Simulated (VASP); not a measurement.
Input of a VASP 6.6.1 run:

Contents of POSCAR:

```
InSb
1.0
    0.0081987825      3.2795130186      3.2795130186
    3.2795130186      0.0081987825      3.2795130186
    3.2877118012      3.2877118012      0.0000000001
In Sb
1 1
Direct
    0.0004462750      0.0004462750     -0.0004462750
    0.2495537250      0.2495537250      0.2504462750
```

INCAR.step1

```
SYSTEM = InSb
PREC = Accurate
ENCUT = 400
EDIFF = 1E-5
ISMEAR = -1
SIGMA = 0.02
LREAL = .FALSE.
LASPH = .TRUE.
NELM = 120
ALGO = Normal
ISIF = 2
LWAVE = .TRUE.
LCHARG = .FALSE.
NBANDS = 21
GGA = PE
GGA_COMPAT = .FALSE.
```

The input INCAR.step2:

```
SYSTEM = InSb
PREC = Accurate
ENCUT = 400
EDIFF = 1E-6
ISMEAR = -1
SIGMA = 0.02
LREAL = .FALSE.
LASPH = .TRUE.
NELM = 120
ALGO = Normal
ISIF = 2
LWAVE = .FALSE.
LCHARG = .FALSE.
GGA = PE
LHFCALC = .TRUE.
HFSCREEN = 0.2079
PRECFOCK = Normal
NBANDS = 21
ISTART = 1
GGA_COMPAT = .FALSE.
```

The input KPOINTS:

```
regular mesh
0
G
  4 4 4
  0 0 0
```

Potentials or basis: VASP PAW PBE potentials, release 64 (In_d, Sb_d_GW).

Command:

```bash
$ cat potpaw_PBE.64/In_d/POTCAR potpaw_PBE.64/Sb_d_GW/POTCAR > POTCAR
$ cp INCAR.step1 INCAR
$ mpirun -np 1 vasp_std > vasp.out
$ cp INCAR.step2 INCAR
$ mpirun -np 1 vasp_std > vasp.out
```

**Question.** Predict the largest force.

**Answer.** 0.008 eV/Å.

**Question.** Estimate the band gap on the k mesh.

**Answer.** 0.27 eV.

**Question.** Estimate the pressure.

**Answer.** -0.3 GPa.

Forces on the atoms (eV/Å):
```
In   0.000  0.000 -0.008
Sb   0.000  0.000  0.008
```

Caveat: the cell differs from its parent crystal (shear xy strain +0.5%); the PAW data sets were made with another functional, which shifts forces and pressure a little; spin-orbit coupling is left out, which moves the levels of the heavy elements.

Cost: the HSE06 single point behind this (2 atoms in its input) took 16 min on one MPI rank of Intel Xeon 6975P-C (Granite Rapids). The host was shared, so the time is rough.
